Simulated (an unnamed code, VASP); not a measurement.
**H4CN2O: VASP beside the unnamed code**

```
H C N O
1.0
     5.57656    0.00000    0.00000
     0.00000    5.57656    0.00000
     0.00000    0.00000    4.67103
H C N O
8 2 4 2
Direct
  0.25770 0.75770 0.28120
  0.75770 0.74230 0.71880
  0.74230 0.24230 0.28120
  0.24230 0.25770 0.71880
  0.14354 0.64354 0.95986
  0.64354 0.85646 0.04014
  0.85646 0.35646 0.95986
  0.35646 0.14354 0.04014
  0.00000 0.50000 0.32606
  0.50000 0.00000 0.67394
  0.14544 0.64544 0.17632
  0.64544 0.85456 0.82368
  0.85456 0.35456 0.17632
  0.35456 0.14544 0.82368
  0.00000 0.50000 0.59620
  0.50000 0.00000 0.40380
```

Alike in both runs: task single point; functional r2SCAN; k mesh 6 × 6 × 6; occupations fermi-dirac, width 0.02 eV; no spin polarisation.

|  | VASP | unnamed code |
| --- | --- | --- |
| version | VASP 6.6.1 | unnamed code |
| potentials or method | VASP PAW PBE potentials, release 64 (H, C, N, O) | PAW plane waves |
| plane-wave cutoff (eV) | 520 | 500 |
| valence electrons in the cell | 48 | 48 |

|  | VASP | unnamed code | unnamed code less VASP |
| --- | --- | --- | --- |
| gap on the k mesh at the Fermi level (eV) | 5.58 | 5.58 | -0.009 |
| pressure (GPa) | 0.4 | 0.0 | -0.46 |
| traceless stress, the component that is largest in VASP (GPa) | 0.94 | -0.02 | -0.962 |
| rms of the force components (eV/Å) | 0.122 | 0.002 | -0.1202 |

VASP's potentials were made for PBE, not for r2SCAN. Atom by atom the forces differ by 0.123 eV/Å (rms over components).

How long it took:

- unnamed code: 51 s of wall time on 6 threads of an Intel Xeon Platinum 8488C (Sapphire Rapids), started by `dft run input.yaml --threads 6 --pin off --max-ram 14336MiB --backend cpu --events-out ev --progress --plain --runs-dir out`.

Each run was timed once on a shared host, so it is rough. A time includes anything else that the run computed. The unnamed code was a development build.
